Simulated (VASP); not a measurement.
# Al2O3: single point with LDA

The system is Al2O3.

```
Al O
1.0
     1.44905    0.83661    5.56770
    -1.44905    0.83661    5.56770
     0.00000   -1.67321    5.56770
Al O
2 3
Direct
  0.80706 0.80706 0.80706
  0.30674 0.30674 0.30674
  0.97183 0.97183 0.97183
  0.41788 0.41788 0.41788
  0.19349 0.19349 0.19349
```

* Program: VASP 6.6.1
* Task: single point
* Functional: LDA
* Potentials or basis: VASP PAW LDA potentials, release 64 (Al, O)
* Cutoff: 600 eV
* k mesh: 7 × 7 × 7
* Occupations: gaussian, width 0.01 eV
* Spin: no spin polarisation

```
Pressure               : 26.3 GPa
Largest force          : 0.321 eV/Å
Band gap on the k mesh : 5.18 eV
```

Forces in eV/Å, atoms in the order of the input:
```
Al   0.000  0.000 -0.058
Al   0.000  0.000 -0.039
O    0.000  0.000 -0.024
O    0.000  0.000 -0.200
O    0.000  0.000  0.321
```

Stress tensor (GPa, compression positive):
```
28.65  0.00  0.00
 0.00 28.65  0.00
 0.00  0.00 21.60
```

Levels at points of the mesh, in eV from the valence-band top:
```
           k point  band 8  band 9  band 10  band 11  band 12  band 13  band 14  band 15  band 16  band 17
(0.00, 0.00, 0.00)   -2.27   -2.27    -1.19    -1.19     0.00     5.18     8.09     8.60    13.06    13.06
```

Run time: 4.1 min on 1 thread of Intel Xeon 8259CL (shared host), peak memory 0.25 GiB.

Caveat: the cell stands under pressure; an odd mesh through Γ misses points on the zone boundary, where band edges can lie.
